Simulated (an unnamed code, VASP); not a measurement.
# Re2Br in VASP and in the unnamed code

```
Re Br
1.0
     0.00000    2.95099    2.95099
     2.95099    0.00000    2.95099
     2.95099    2.95099    0.00000
Re Br
2 1
Direct
  0.25000 0.25000 0.25000
  0.75000 0.75000 0.75000
  0.00000 0.00000 0.00000
```

Alike in both runs: functional PBE; k mesh 6 × 6 × 6; occupations gaussian, width 0.1 eV; no spin polarisation.

The unnamed code relaxed the structure, and its values are those at the end. VASP's run is a single point on that final structure, the one shown.

|  | VASP | unnamed code |
| --- | --- | --- |
| version | VASP 6.6.1 | unnamed code |
| potentials or method | VASP PAW PBE potentials, release 64 (Re, Br) | scalar-relativistic, plane waves, PAW |
| plane-wave cutoff (eV) | 520 | 420 |
| valence electrons in the cell | 21 | 37 |

The unnamed code gave:

```
gap on the k mesh at the Fermi level (eV) : none
pressure (GPa)                            : -0.2
```

**Question.** Estimate VASP's values.

**Answer.** gap on the k mesh at the Fermi level (eV): none; pressure (GPa): 0.5.

A gap of «none» marks a metal or a gap that the smearing closes. VASP's potentials hold 21 valence electrons a cell and the unnamed code's 37, so a difference there can come from the potentials and not from the codes.

Neither program's run includes spin-orbit coupling.

How long it took:

|  | VASP | unnamed code |
| --- | --- | --- |
| wall time | not given | 12 s |
| run on | 1 core | 1 thread |
| processor | Intel Xeon Platinum 8259CL (Skylake/Cascade Lake) | AMD EPYC 7R43 (Zen 3) |
| launch command | `mpirun -np 1 vasp_std > vasp.out` | `dft run input.yaml --threads 1 --pin off --max-ram 2560MiB --backend cpu --events-out ev --progress --plain --runs-dir out` |

Each time is that of a single run on a host shared with other jobs, which can slow it. The unnamed code's time covers its whole relaxation, of 5 steps. The unnamed code was a development build.
